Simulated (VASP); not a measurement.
**Te: single point with PBEsol**

The system is Te.

```
CELL_PARAMETERS angstrom
9.21402 0.00000 0.00000
0.00000 3.15220 0.00000
0.00000 0.00000 4.45664
ATOMIC_POSITIONS crystal
Te 0.50000 0.50000 0.99776
Te 0.00000 0.50000 0.00000
Te 0.25000 0.50000 0.47938
Te 0.75000 0.50000 0.52062
```

```
Program                : VASP 6.6.1
Task                   : single point
Functional             : PBEsol
Potentials or basis    : VASP PAW PBE potentials, release 64 (Te)
Cutoff                 : 500 eV
k mesh                 : 3 × 8 × 6
Occupations            : fermi-dirac, width 0.1 eV
Spin                   : no spin polarisation
Dipole correction      : no
Further INCAR settings : ALGO = Normal; EDIFF = 1e-06; NBANDS = 20
```

| Quantity | Value |
| --- | --- |
| Pressure | -1.5 GPa |
| Largest force | 0.046 eV/Å |
| Band gap on the k mesh | zero (bands 12 and 13 overlap by 3.99 eV) |

Forces in eV/Å, atoms in the order of the input:
```
Te  -0.001  0.000  0.019
Te   0.003  0.000  0.016
Te  -0.001  0.000  0.011
Te  -0.001  0.000 -0.046
```

Stress tensor (GPa, compression positive):
```
-1.47  0.00  0.00
 0.00 -1.73  0.00
 0.00  0.00 -1.26
```

Levels at points of the mesh, in eV from the Fermi level:
```
           k point  band 8  band 9  band 10  band 11  band 12  band 13  band 14  band 15  band 16  band 17
(0.00, 0.00, 0.00)   -2.50   -2.43    -2.42     0.99     1.15     1.42     2.01     2.58     2.59     4.07
(0.00, 0.50, 0.00)   -3.18   -3.12    -2.77    -0.95    -0.92    -0.62    -0.61     2.48     2.64     4.10
(0.00, 0.00, 0.50)   -2.69   -2.64    -2.63     2.38     2.40     2.52     2.62     2.77     2.88     7.22
(0.00, 0.50, 0.50)   -4.51   -4.37    -4.35    -1.15    -1.11    -0.82    -0.82     2.00     2.01     3.81
```

Wall time 97 s on 1 thread of Intel Xeon 8481C (shared host), peak memory 0.28 GiB.

Caveat: the PAW data sets were made with another functional, which shifts forces and pressure a little; spin-orbit coupling is left out, which moves the levels of the heavy elements.
